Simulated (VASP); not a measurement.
# Si7Ge (an interface model) in VASP: a series of runs

Runs on Si7Ge (an interface model). Level: PBEsol. Tasks: single point.

Everything below comes from runs of VASP 6.6.1. Logs are shortened: lines on timing, memory, paths and dates and some standing lists are left out, and cuts for length are marked.

## (1) The cell of the first run

The cell holds layers of an interface, 16 atoms: a = 4.013 Å, b = 5.676 Å, c = 15.001 Å, α = 90.00°, β = 90.00°, γ = 90.00°.

## (2) Single point, PBEsol

INCAR

```
SYSTEM = Si7Ge
PREC     = Accurate       ! precision mode
ENCUT    = 410            ! plane-wave cutoff, eV
EDIFF    = 1E-6           ! SCF threshold, eV
ISMEAR   = -1             ! smearing method
SIGMA    = 0.05           ! smearing width, eV
LREAL    = .False.        ! projectors in reciprocal space
LASPH    = .True.         ! aspherical terms in the spheres
NELM     = 120            ! most SCF steps
ALGO     = Normal         ! electronic algorithm
ISIF     = 2              ! what is computed and relaxed
LWAVE    = .False.        ! write WAVECAR
LCHARG   = .True.         ! write CHGCAR
GGA      = PS             ! functional
LELF     = .True.         ! ELF
LVHAR    = .True.       
NBANDS   = 56             ! bands
GGA_COMPAT= .False.
```

KPOINTS

```
Automatic mesh
0
Gamma
  6 4 2
  0 0 0
```

POSCAR

```
Si7Ge
1.0
    2.8377960000     -2.8377960000      0.0000000000
    0.0000000000      0.0000000000      5.6755920000
  -10.6076010000    -10.6076010000      0.0000000000
Si Ge
14 2
Direct
    0.0000000000      0.0000000000      0.4949930000
    0.0000000000      0.0000000000      0.0000000000
    0.0000000000      0.2500000000      0.3712450000
    0.0000000000      0.0000000000      0.7424890000
    0.0000000000      0.0000000000      0.2474960000
    0.0000000000      0.2500000000      0.6187410000
    0.0000000000      0.2500000000      0.1237480000
    0.5000000000      0.5000000000      0.3712450000
    0.5000000000      0.7500000000      0.7424890000
    0.5000000000      0.7500000000      0.2474960000
    0.5000000000      0.5000000000      0.6187410000
    0.5000000000      0.5000000000      0.1237480000
    0.5000000000      0.7500000000      0.4949930000
    0.5000000000      0.7500000000      0.0000000000
    0.0000000000      0.2500000000      0.8662380000
    0.5000000000      0.5000000000      0.8662380000
```

Potentials or basis: VASP PAW PBE potentials, release 64 (Si, Ge_d).

Run with:

```
$ cat potpaw_PBE.64/Si/POTCAR potpaw_PBE.64/Ge_d/POTCAR > POTCAR
$ mpirun -np 1 vasp_std > vasp.out
```

OUTCAR:

```text
SYSTEM = Si7Ge
   PREC = Accurate
   ENCUT = 410
   EDIFF = 1E-6
   ISMEAR = -1
   LREAL = .False.
   LASPH = .True.
   NELM = 120
   ISIF = 2
   GGA = PS

 ion  position               nearest neighbor table
   1  0.000  0.000  0.495-   3 2.34   6 2.34  13 2.46  13 2.46
   2  0.000  0.000  0.000-   7 2.34  15 2.46  14 2.46  14 2.46
   3  0.000  0.250  0.371-   1 2.34   5 2.34   8 2.46   8 2.46
   4  0.000  0.000  0.742-   6 2.34  15 2.34   9 2.46   9 2.46
   5  0.000  0.000  0.247-   7 2.34   3 2.34  10 2.46  10 2.46
   6  0.000  0.250  0.619-   1 2.34   4 2.34  11 2.46  11 2.46
[... 8 lines left out ...]
  15  0.000  0.250  0.866-   4 2.34   2 2.46  16 2.46  16 2.46
  16  0.500  0.500  0.866-   9 2.34  14 2.46  15 2.46  15 2.46

  LATTYP: Found a simple orthorhombic cell.
 ALAT       =     4.0132495904
 B/A-ratio  =     1.4142135624
 C/A-ratio  =     3.7379716512

  Lattice vectors:

 A1 = (   2.8377960000,  -2.8377960000,   0.0000000000)
 A2 = (   0.0000000000,   0.0000000000,   5.6755920000)
 A3 = ( -10.6076010000, -10.6076010000,   0.0000000000)

Analysis of symmetry for initial positions (statically):
=====================================================================
 Subroutine PRICEL returns:
 Original cell was already a primitive cell.

 Routine SETGRP: Setting up the symmetry group for a
 simple orthorhombic supercell.

 Subroutine GETGRP returns: Found  4 space group operations
 (whereof  2 operations were pure point group operations)
 out of a pool of  8 trial point group operations.

The static configuration has the point symmetry C_1h.
 The point group associated with its full space group is C_2v.

Analysis of symmetry for dynamics (positions and initial velocities):
=====================================================================
 Subroutine PRICEL returns:
 Original cell was already a primitive cell.

 Routine SETGRP: Setting up the symmetry group for a
 simple orthorhombic supercell.

 Subroutine GETGRP returns: Found  4 space group operations
 (whereof  2 operations were pure point group operations)
 out of a pool of  8 trial point group operations.

The dynamic configuration has the point symmetry C_1h.
 The point group associated with its full space group is C_2v.

 Subroutine INISYM returns: Found  4 space group operations
 (whereof  2 operations are pure point group operations),
 and found     1 'primitive' translations

----------------------------------------------------------------------------------------

                                     Primitive cell

  volume of cell :     341.6957

  direct lattice vectors                    reciprocal lattice vectors
     2.837796000 -2.837796000  0.000000000     0.176193074 -0.176193074  0.000000000
     0.000000000  0.000000000  5.675592000     0.000000000  0.000000000  0.176193074
   -10.607601000-10.607601000  0.000000000    -0.047136011 -0.047136011  0.000000000

  length of vectors
     4.013249590  5.675592000 15.001413198     0.249174635  0.176193074  0.066660386

  position of ions in fractional coordinates (direct lattice)
     0.000000000  0.000000000  0.494993000
     0.000000000  0.000000000  0.000000000
     0.000000000  0.250000000  0.371245000
     0.000000000  0.000000000  0.742489000
     0.000000000  0.000000000  0.247496000
     0.000000000  0.250000000  0.618741000
[... 8 lines left out ...]
     0.000000000  0.250000000  0.866238000
     0.500000000  0.500000000  0.866238000

  ion indices of the primitive-cell ions
   primitive index   ion index
                 1           1
                 2           2
                 3           3
                 4           4
                 5           5
                 6           6
[... 8 lines left out ...]
                15          15
                16          16

----------------------------------------------------------------------------------------

 KPOINTS: Automatic mesh

Automatic generation of k-mesh.
 Grid dimensions read from file:
 generate k-points for:    6    4    2

 Generating k-lattice:

  Cartesian coordinates                     Fractional coordinates (reciprocal lattice)
     0.029365512 -0.029365512  0.000000000     0.166666667  0.000000000  0.000000000
     0.000000000  0.000000000  0.044048268     0.000000000  0.250000000  0.000000000
    -0.023568006 -0.023568006  0.000000000     0.000000000  0.000000000  0.500000000

  Length of vectors
     0.041529106  0.044048268  0.033330193

  Shift w.r.t. Gamma in fractional coordinates (k-lattice)
     0.000000000  0.000000000  0.000000000

 Subroutine IBZKPT returns following result:
 ===========================================

 Found     24 irreducible k-points:

 Following reciprocal coordinates:
            Coordinates               Weight
  0.000000  0.000000  0.000000      1.000000
  0.166667  0.000000  0.000000      2.000000
  0.333333  0.000000  0.000000      2.000000
  0.500000  0.000000  0.000000      1.000000
  0.000000  0.250000  0.000000      2.000000
  0.166667  0.250000  0.000000      4.000000
[... 16 lines left out ...]
  0.333333  0.500000  0.500000      2.000000
  0.500000  0.500000  0.500000      1.000000
   k-points           NKPTS =     24   k-points in BZ     NKDIM =     24   number of bands    NBANDS=     56
   number of dos      NEDOS =    301   number of ions     NIONS =     16
   total plane-waves  NPLWV = 112000
   dimension x,y,z NGX =    28 NGY =   40 NGZ =  100
   dimension x,y,z NGXF=    56 NGYF=   80 NGZF=  200
   ions per type =              14   2
   NGX,Y,Z   is equivalent  to a cutoff of  11.60, 11.72, 11.08 a.u.
   NGXF,Y,Z  is equivalent  to a cutoff of  23.20, 23.43, 22.16 a.u.
 SYSTEM =  Si7Ge
   PREC   = accura    normal or accurate (medium, high low for compatibility)
   ISTART =      0    job   : 0-new  1-cont  2-samecut
   ICHARG =      2    charge: 1-file 2-atom 10-const
   ISPIN  =      1    spin polarized calculation?
   LNONCOLLINEAR =      F non collinear calculations
   LSORBIT =      F    spin-orbit coupling
   LASPH  =      T    aspherical Exc in radial PAW
   ENCUT  =  410.0 eV  30.13 Ry    5.49 a.u.   6.63  9.37 24.77*2*pi/ulx,y,z
   NELM   =    120;   NELMIN=  2; NELMDL= -5     # of ELM steps
   EDIFF  = 0.1E-05   stopping-criterion for ELM
   LREAL  =      F    real-space projection
   EDIFFG = 0.1E-04   stopping-criterion for IOM
   NSW    =      0    number of steps for IOM
   IBRION =     -1    ionic relax: 0-MD 1-quasi-New 2-CG
   NFREE  =      0    steps in history (QN), initial steepest desc. (CG)
   ISIF   =      2    stress and relaxation
   ISYM   =      2    0-nonsym 1-usesym 2-fastsym
   POTIM  = 0.5000    time-step for ionic-motion
   TEBEG  =    0.0;   TEEND  =   0.0 temperature during run
   PSTRESS=    0.0 pullay stress
   NELECT =      84.0000    total number of electrons
   NUPDOWN=      -1.0000    fix difference up-down
   EMIN   =  10.00;   EMAX   =-10.00  energy-range for DOS
   EFERMI =   0.00;   METHOD = LEGACY
   ISMEAR =    -1;   SIGMA  =   0.05  broadening in eV -4-tet -1-fermi 0-gaus
   EFERMI_NEDOS =   21; number of points for ismear=-14 and -15
   IALGO  =     38    algorithm
   IMIX   =      4    mixing-type and parameters
     AMIX     =   0.40;   BMIX     =  1.00
     AMIX_MAG =   1.60;   BMIX_MAG =  1.00
  volume/ion in A,a.u.               =      21.36       144.12
  Fermi-wavevector in a.u.,A,eV,Ry     =   1.025545  1.937999 14.309828  1.051743
  Thomas-Fermi vector in A             =   2.159391
   LORBIT       =      0    0 simple, 1 ext, 2 COOP (PROOUT), +10 PAW based schemes
   GGA     = PS    functional components
   LHFCALC =     F    Hartree Fock is set to
   AEXX    =    0.0000 exact exchange contribution
   IVDW    =     0    specifies the selected vdW correction
   LEPSILON=     F    determine dielectric tensor
   LRPA    =     F    only Hartree local field effects (RPA)
 non-spin polarized calculation
  energy-cutoff  :      410.00
  volume of cell :      341.70
 maximum number of plane-waves:      6483
 NGX is ok and might be reduce to    28
   NGX = 13   NGY = 19   NGZ = 49

 number of electron      83.9999975 magnetization

 Free energy of the ion-electron system (eV)
  ---------------------------------------------------
  ext. energy  EPLUGINS =         0.00000000
  ---------------------------------------------------
  free energy    TOTEN  =       -89.41192286 eV

  energy without entropy =      -89.40957151  energy(sigma->0) =      -89.41074718

 E-fermi :   5.5010     XC(G=0):  -9.4449

 val. band max:        5.3898515298   @ k =   0.0000   0.0000   0.0000
 cond. band min:       5.6578762852   @ k =   0.0000   0.0000   0.0000
 fundamental gap:      0.2680247554
 Fermi energy:         5.5010203830

 k-point     1 :       0.0000    0.0000    0.0000
  band No.  band energies     occupation
      1     -19.1456      2.00000
      2     -19.0681      2.00000
      3     -19.0534      2.00000
      4     -19.0308      2.00000
      5     -19.0150      2.00000
      6     -18.9723      2.00000
[... 46 lines left out ...]
     53       7.6248      0.00000
     54       7.8713      0.00000

 k-point     2 :       0.1667    0.0000    0.0000
  band No.  band energies     occupation
      1     -19.1491      2.00000
      2     -19.0739      2.00000
      3     -19.0330      2.00000
      4     -19.0326      2.00000
      5     -19.0180      2.00000
      6     -18.9659      2.00000
[... 46 lines left out ...]
     53       8.3818      0.00000
     54       8.3983      0.00000

 k-point     3 :       0.3333    0.0000    0.0000
  band No.  band energies     occupation
      1     -19.1438      2.00000
      2     -19.0933      2.00000
      3     -19.0349      2.00000
      4     -19.0251      2.00000
      5     -18.9960      2.00000
      6     -18.9545      2.00000
[... 46 lines left out ...]
     53       8.6060      0.00000
     54       8.6937      0.00000
[... 1084 lines left out ...]
 k-point    23 :       0.3333    0.5000    0.5000
  band No.  band energies     occupation
      1     -19.1436      2.00000
      2     -19.0934      2.00000
      3     -19.0351      2.00000
      4     -19.0251      2.00000
      5     -18.9963      2.00000
      6     -18.9540      2.00000
[... 46 lines left out ...]
     53       9.0912      0.00000
     54       9.0988      0.00000

 k-point    24 :       0.5000    0.5000    0.5000
  band No.  band energies     occupation
      1     -19.1218      2.00000
      2     -19.1218      2.00000
      3     -19.0324      2.00000
      4     -19.0324      2.00000
      5     -18.9716      2.00000
      6     -18.9716      2.00000
[... 46 lines left out ...]
     53       8.4648      0.00000
     54       8.4648      0.00000
 [bands above 54 left out]

------------------------ aborting loop because EDIFF is reached ----------------------------------------

  FORCE on cell =-STRESS in cart. coord.  units (eV):
  Direction    XX          YY          ZZ          XY          YZ          ZX
  --------------------------------------------------------------------------------------
  -------------------------------------------------------------------------------------
  Total       -4.9340463     -4.9340463    -12.3390733     12.8373093      0.0000000      0.0000000
  in kB      -23.1352550    -23.1352550    -57.8566941     60.1928735      0.0000000      0.0000000
  external PRESSURE =     -34.7090681 kB  Pullay stress =       0.0000000 kB

 VOLUME and BASIS-vectors are now :
 -----------------------------------------------------------------------------
  energy-cutoff  :      410.00
  volume of cell :      341.70
      direct lattice vectors                 reciprocal lattice vectors
     2.837796000 -2.837796000  0.000000000     0.176193074 -0.176193074  0.000000000
     0.000000000  0.000000000  5.675592000     0.000000000  0.000000000  0.176193074
   -10.607601000-10.607601000  0.000000000    -0.047136011 -0.047136011  0.000000000

 POSITION                                       TOTAL-FORCE (eV/Angst)
 -----------------------------------------------------------------------------------
     -5.25069     -5.25069      0.00000        -0.001794     -0.001794     -0.605058
      0.00000      0.00000      0.00000         0.300188      0.300188     -0.415846
     -3.93802     -3.93802      1.41890         0.001897      0.001897      0.602838
     -7.87603     -7.87603      0.00000         0.223211      0.223211     -0.896956
     -2.62534     -2.62534      0.00000         0.011792      0.011792     -0.616039
     -6.56336     -6.56336      1.41890        -0.010557     -0.010557      0.605155
[... 8 lines left out ...]
     -9.18871     -9.18871      1.41890        -0.562363     -0.562363     -0.132476
     -7.76981    -10.60761      2.83780        -0.562363     -0.562363      0.132476
 -----------------------------------------------------------------------------------
    total drift:                                0.002691      0.002691      0.000000

  FREE ENERGIE OF THE ION-ELECTRON SYSTEM (eV)
  ---------------------------------------------------
  free  energy   TOTEN  =       -89.4119228574 eV

  energy  without entropy=      -89.4095715109  energy(sigma->0) =      -89.41074718
```

Wall time 9 min (1 thread of Oxide Virtual Turin-like, shared host); peak memory 0.43 GiB.

What came out:

```
Free energy            : -89.4119 eV
Pressure               : -3.5 GPa
Largest force          : 0.951 eV/Å
Band gap on the k mesh : 0.27 eV
```

Forces in eV/Å, atoms in the order of the input:
```
Si  -0.002 -0.002 -0.605
Si   0.300  0.300 -0.416
Si   0.002  0.002  0.603
Si   0.223  0.223 -0.897
Si   0.012  0.012 -0.616
Si  -0.011 -0.011  0.605
Si   0.038  0.038  0.634
Si   0.002  0.002 -0.603
Si   0.223  0.223  0.897
Si   0.012  0.012  0.616
Si  -0.011 -0.011 -0.605
Si   0.038  0.038 -0.634
Si  -0.002 -0.002  0.605
Si   0.300  0.300  0.416
Ge  -0.562 -0.562 -0.132
Ge  -0.562 -0.562  0.132
```

Stress tensor (GPa, compression positive):
```
-2.31  6.02  0.00
 6.02 -2.31  0.00
 0.00  0.00 -5.79
```

Caveat: the PAW data sets were made with another functional, which shifts forces and pressure a little.

[end of part 1 of 2]
